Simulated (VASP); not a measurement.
# TiN (Fm-3m) in VASP: a series of runs, part 2 of 2

VASP 6.6.1. Earlier steps stand in the parts before.

### Step 4. Single point, PBEsol

INCAR

```
SYSTEM = TiN
PREC = Accurate
ENCUT = 600
EDIFF = 1E-6
ISMEAR = -1
SIGMA = 0.1
LREAL = .False.
LASPH = .True.
NELM = 120
ALGO = Normal
ISIF = 2
LWAVE = .False.
LCHARG = .False.
GGA = PS
NBANDS = 16
GGA_COMPAT = .False.
```

KPOINTS

```
Automatic mesh
0
Gamma
  9 9 9
  0 0 0
```

POSCAR

```
TiN
1.0
    0.0000000000      2.1190000000      2.1190000000
    2.1190000000      0.0000000000      2.1190000000
    2.1190000000      2.1190000000      0.0000000000
Ti N
1 1
Direct
    0.0000000000      0.0000000000      0.0000000000
    0.5000000000      0.5000000000      0.5000000000
```

Potentials or basis: VASP PAW PBE potentials, release 64 (Ti_sv, N).

Command:

```bash
> cat potpaw_PBE.64/Ti_sv/POTCAR potpaw_PBE.64/N/POTCAR > POTCAR
> mpirun -np 1 vasp_std > vasp.out
```

OUTCAR:

```text
SYSTEM = TiN
   PREC = Accurate
   ENCUT = 600
   EDIFF = 1E-6
   ISMEAR = -1
   LREAL = .False.
   LASPH = .True.
   NELM = 120
   ISIF = 2
   GGA = PS

 ion  position               nearest neighbor table
   1  0.000  0.000  0.000-   2 2.12   2 2.12   2 2.12   2 2.12   2 2.12   2 2.12
   2  0.500  0.500  0.500-   1 2.12   1 2.12   1 2.12   1 2.12   1 2.12   1 2.12

  LATTYP: Found a face centered cubic cell.
 ALAT       =     4.2380000000

  Lattice vectors:

 A1 = (   0.0000000000,   2.1190000000,   2.1190000000)
 A2 = (   2.1190000000,   0.0000000000,   2.1190000000)
 A3 = (   2.1190000000,   2.1190000000,   0.0000000000)

Analysis of symmetry for initial positions (statically):
=====================================================================
 Subroutine PRICEL returns:
 Original cell was already a primitive cell.

 Routine SETGRP: Setting up the symmetry group for a
 face centered cubic supercell.

 Subroutine GETGRP returns: Found 48 space group operations
 (whereof 48 operations were pure point group operations)
 out of a pool of 48 trial point group operations.

The static configuration has the point symmetry O_h .

Analysis of symmetry for dynamics (positions and initial velocities):
=====================================================================
 Subroutine PRICEL returns:
 Original cell was already a primitive cell.

 Routine SETGRP: Setting up the symmetry group for a
 face centered cubic supercell.

 Subroutine GETGRP returns: Found 48 space group operations
 (whereof 48 operations were pure point group operations)
 out of a pool of 48 trial point group operations.

The dynamic configuration has the point symmetry O_h .

 Subroutine INISYM returns: Found 48 space group operations
 (whereof 48 operations are pure point group operations),
 and found     1 'primitive' translations

----------------------------------------------------------------------------------------
[... 110 lines left out ...]
   IALGO  =     38    algorithm
   IMIX   =      4    mixing-type and parameters
     AMIX     =   0.40;   BMIX     =  1.00
     AMIX_MAG =   1.60;   BMIX_MAG =  1.00
  volume/ion in A,a.u.               =       9.51        64.21
  Fermi-wavevector in a.u.,A,eV,Ry     =   1.576704  2.979539 33.824024  2.485996
  Thomas-Fermi vector in A             =   2.677497
   LORBIT       =      0    0 simple, 1 ext, 2 COOP (PROOUT), +10 PAW based schemes
   GGA     = PS    functional components
   LHFCALC =     F    Hartree Fock is set to
   AEXX    =    0.0000 exact exchange contribution
   IVDW    =     0    specifies the selected vdW correction
   LEPSILON=     F    determine dielectric tensor
   LRPA    =     F    only Hartree local field effects (RPA)
 non-spin polarized calculation
  energy-cutoff  :      600.00
  volume of cell :       19.03
 maximum number of plane-waves:       650
   NGX = 11   NGY = 11   NGZ = 11

 number of electron      17.0000001 magnetization

 Free energy of the ion-electron system (eV)
  ---------------------------------------------------
  ext. energy  EPLUGINS =         0.00000000
  ---------------------------------------------------
  free energy    TOTEN  =       -20.79204581 eV

  energy without entropy =      -20.76688536  energy(sigma->0) =      -20.77946558

 E-fermi :  11.2917     XC(G=0): -13.2372

 val. band max:       11.2374823740   @ k =   0.1111   0.0000   0.0000
 cond. band min:      11.3490764840   @ k =   0.4444   0.2222   0.1111
 fundamental gap:      0.1115941099
 Fermi energy:        11.2917169692

 k-point     1 :       0.0000    0.0000    0.0000
  band No.  band energies     occupation
      1     -46.2636      2.00000
      2     -22.3416      2.00000
      3     -22.3416      2.00000
      4     -22.3416      2.00000
      5      -5.7092      2.00000
      6       9.3264      2.00000
[... 433 lines left out ...]
      3     -22.5466      2.00000
      4     -22.5466      2.00000
      5      -4.2663      2.00000
      6       5.3799      2.00000
[... 8 lines left out ...]
     15      23.3456      0.00000
     16      25.7558      0.00000

 [... further k-points ...]

------------------------ aborting loop because EDIFF is reached ----------------------------------------

  FORCE on cell =-STRESS in cart. coord.  units (eV):
  Direction    XX          YY          ZZ          XY          YZ          ZX
  --------------------------------------------------------------------------------------
  -------------------------------------------------------------------------------------
  Total       -0.7738799     -0.7738799     -0.7738799      0.0000000     -0.0000000      0.0000000
  in kB      -65.1570274    -65.1570274    -65.1570274      0.0000000     -0.0000000      0.0000000
  external PRESSURE =     -65.1570274 kB  Pullay stress =       0.0000000 kB

 VOLUME and BASIS-vectors are now :
 -----------------------------------------------------------------------------
  energy-cutoff  :      600.00
  volume of cell :       19.03
      direct lattice vectors                 reciprocal lattice vectors
     0.000000000  2.119000000  2.119000000    -0.235960359  0.235960359  0.235960359
     2.119000000  0.000000000  2.119000000     0.235960359 -0.235960359  0.235960359
     2.119000000  2.119000000  0.000000000     0.235960359  0.235960359 -0.235960359

 POSITION                                       TOTAL-FORCE (eV/Angst)
 -----------------------------------------------------------------------------------
      0.00000      0.00000      0.00000         0.000000      0.000000      0.000000
      2.11900      2.11900      2.11900        -0.000000     -0.000000      0.000000
 -----------------------------------------------------------------------------------
    total drift:                                0.000000     -0.000000     -0.000000

  FREE ENERGIE OF THE ION-ELECTRON SYSTEM (eV)
  ---------------------------------------------------
  free  energy   TOTEN  =       -20.7920458062 eV

  energy  without entropy=      -20.7668853581  energy(sigma->0) =      -20.77946558
```

OSZICAR:

```text
N       E                     dE             d eps       ncg     rms          rms(c)
DAV:   1     0.144355608363E+03    0.14436E+03   -0.91679E+03  1120   0.138E+03
DAV:   2    -0.172059082044E+02   -0.16156E+03   -0.15089E+03  1232   0.375E+02
DAV:   3    -0.255585465825E+02   -0.83526E+01   -0.82581E+01  1488   0.881E+01
DAV:   4    -0.257644009800E+02   -0.20585E+00   -0.20577E+00  1312   0.127E+01
DAV:   5    -0.257684772674E+02   -0.40763E-02   -0.40763E-02  1392   0.167E+00    0.184E+01
DAV:   6    -0.211731064590E+02    0.45954E+01   -0.12388E+01  1472   0.537E+01    0.679E+00
DAV:   7    -0.208406223510E+02    0.33248E+00   -0.14782E+00  1336   0.155E+01    0.500E+00
DAV:   8    -0.210806856439E+02   -0.24006E+00   -0.11796E+00  1512   0.159E+01    0.664E+00
DAV:   9    -0.208010195470E+02    0.27967E+00   -0.38854E-01  1248   0.982E+00    0.147E+00
DAV:  10    -0.207949031533E+02    0.61164E-02   -0.42276E-02  1360   0.232E+00    0.398E-01
DAV:  11    -0.207921565065E+02    0.27466E-02   -0.51098E-03  1408   0.703E-01    0.184E-01
DAV:  12    -0.207921114839E+02    0.45023E-04   -0.42572E-04  1296   0.204E-01    0.944E-02
DAV:  13    -0.207920562929E+02    0.55191E-04   -0.23506E-04  1384   0.241E-01    0.220E-02
DAV:  14    -0.207920459910E+02    0.10302E-04   -0.16289E-05  1432   0.548E-02    0.586E-03
DAV:  15    -0.207920458062E+02    0.18476E-06   -0.22444E-06  1240   0.132E-02
   1 F= -.20792046E+02 E0= -.20779466E+02  d E =-.251604E-01
```

stdout:

```text
POSCAR found type information on POSCAR TiN
 POSCAR found :  2 types and       2 ions
 scaLAPACK will be used
 -----------------------------------------------------------------------------
|                                                                             |
|                                                                             |
|     You enforced a specific xc type in the INCAR file but a different       |
|     I HOPE YOU KNOW WHAT YOU ARE DOING!                                     |
|                                                                             |
 -----------------------------------------------------------------------------

 LDA part: xc-table for (Slater+PW92), standard interpolation
 POSCAR, INCAR and KPOINTS ok, starting setup
 FFT: planning ... GRIDC
 FFT: planning ... GRID_SOFT
 FFT: planning ... GRID
 WAVECAR not read
 entering main loop
```

It took 38 s on 1 thread of Intel Xeon 8259CL, shared host; peak memory 0.11 GiB.

Results:

```
Free energy            : -20.7920 eV
Pressure               : -6.5 GPa
Band gap on the k mesh : zero (an odd number of electrons rules out a gap without spin polarisation)
```

Levels at points of the mesh, in eV from the Fermi level:
```csv
k point,band 5,band 6,band 7,band 8,band 9,band 10,band 11,band 12,band 13,band 14
"(0.00, 0.00, 0.00)",-17.00,-1.97,-1.97,-1.97,-0.58,-0.58,-0.58,0.62,0.62,5.47
```

Caveat: the cell stands under tension; the PAW data sets were made with another functional, which shifts forces and pressure a little; an odd number of electrons without spin polarisation forces a metal; a magnetic or distorted state may lie lower.

### Step 5. Overview

```csv
k mesh,gap on the mesh (eV),pressure (GPa)
3 × 3 × 3,none,-4.2
6 × 6 × 6,none,-6.6
9 × 9 × 9,none,-6.5
```

Alike in all rows: task single point; level PBEsol; potentials or basis VASP PAW PBE potentials, release 64 (Ti_sv, N); no spin polarisation; cell as given; cutoff (eV) 600; smearing fermi-dirac 0.1 eV.

Caveats: some runs use coarse meshes; the PAW data sets were made with another functional, which shifts forces and pressure a little; an odd number of electrons without spin polarisation forces a metal; a magnetic or distorted state may lie lower; the cell stands under tension (at least some runs).

Absolute energies hang on the potentials; compare differences alone.

The gap in the log of VASP goes by the Fermi energy; the results here count the filled bands.